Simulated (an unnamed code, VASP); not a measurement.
**One calculation of PbI2, two programs**

Contents of INCAR:

```
PREC = Accurate
ENCUT = 500
EDIFF = 1E-6
ISMEAR = 0
SIGMA = 0.01
LREAL = F
LASPH = T
NELM = 120
ALGO = Normal
ISIF = 2
LWAVE = F
LCHARG = F
GGA = CA
NBANDS = 21
GGA_COMPAT = F
```

Contents of KPOINTS:

```
Automatic mesh
0
Gamma
  6 6 4
```

File POSCAR:

```
PbI2
1.0
    4.5657259784      0.0000000000      0.0000000000
   -2.2828629892      3.9540346840      0.0000000000
    0.0000000000      0.0000000000      7.0410821984
Pb I
1 2
Direct
    0.0000000000      0.0000000000      0.0000000000
    0.3333333333      0.6666666667      0.2667794177
    0.6666666667      0.3333333333      0.7332205823
```

Input for the unnamed code:

```yaml
crystal:
  lattice:
    - [4.5657259784, 0.0, 0.0]
    - [-2.2828629892, 3.954034684, 0.0]
    - [0.0, 0.0, 7.0410821984]
  atoms:
    - { symbol: Pb, position: [0.0, 0.0, 0.0] }
    - { symbol: I, position: [0.3333333333, 0.6666666667, 0.2667794177] }
    - { symbol: I, position: [0.6666666667, 0.3333333333, 0.7332205823] }
kpoints:
  mp_grid: { grid: [6, 6, 4] }
  band_path:
    path:
      - [0.0, 0.0, 0.0]
      - [0.5, 0.0, 0.0]
      - [0.3333333333, 0.3333333333, 0.0]
      - [0.0, 0.0, 0.5]
      - [0.5, 0.0, 0.5]
      - [0.3333333333, 0.3333333333, 0.5]
    npoints: 1
hamiltonian:
  xc: lda
scf:
  occupations: { method: fixed }
  n_extra_bands: 4
output:
  forces: true
  stress: true
  eigenvalues: true
```

Alike in both runs: task single point; functional LDA; k mesh 6 × 6 × 4; no spin polarisation.

```csv
,VASP,unnamed code
version,VASP 6.6.1,unnamed code
potentials or method,"VASP PAW LDA potentials, release 64 (Pb_d, I)","plane waves, PAW"
plane-wave cutoff (eV),500,420
occupations,"gaussian, width 0.01 eV",fixed
valence electrons in the cell,28,48
```

|  | VASP | unnamed code | unnamed code less VASP |
| --- | --- | --- | --- |
| gap on the k mesh at the Fermi level (eV) | 2.04 | 2.05 | +0.008 |
| pressure (GPa) | -1.5 | -1.5 | -0.04 |
| traceless stress, the component that is largest in VASP (GPa) | -0.05 | -0.05 | 0.000 |
| rms of the force components (eV/Å) | 0.083 | 0.088 | +0.0056 |

LDA's correlation is that of Perdew and Zunger in VASP and of Perdew and Wang (1992) in the unnamed code. Atom by atom the forces differ by 0.006 eV/Å (rms over components). VASP's potentials hold 28 valence electrons a cell and the unnamed code's 48, so a difference there can come from the potentials and not from the codes.

Spin-orbit coupling is off throughout.

Cost of the runs:

|  | unnamed code | VASP |
| --- | --- | --- |
| wall time | 3.2 s | not given |
| run on | 2 threads | 1 core |
| processor | Arm Neoverse V2 | Intel Xeon 8259CL |
| launch command | `dft run input.yaml --threads 2 --pin off --max-ram 2211MiB --backend cpu --events-out ev --progress --plain --runs-dir out` | `mpirun -np 1 vasp_std > vasp.out` |

Each time is that of a single run on a host shared with other jobs, which can slow it. A time includes anything else that the run computed. The unnamed code was a development build. These times show the scale of the cost.
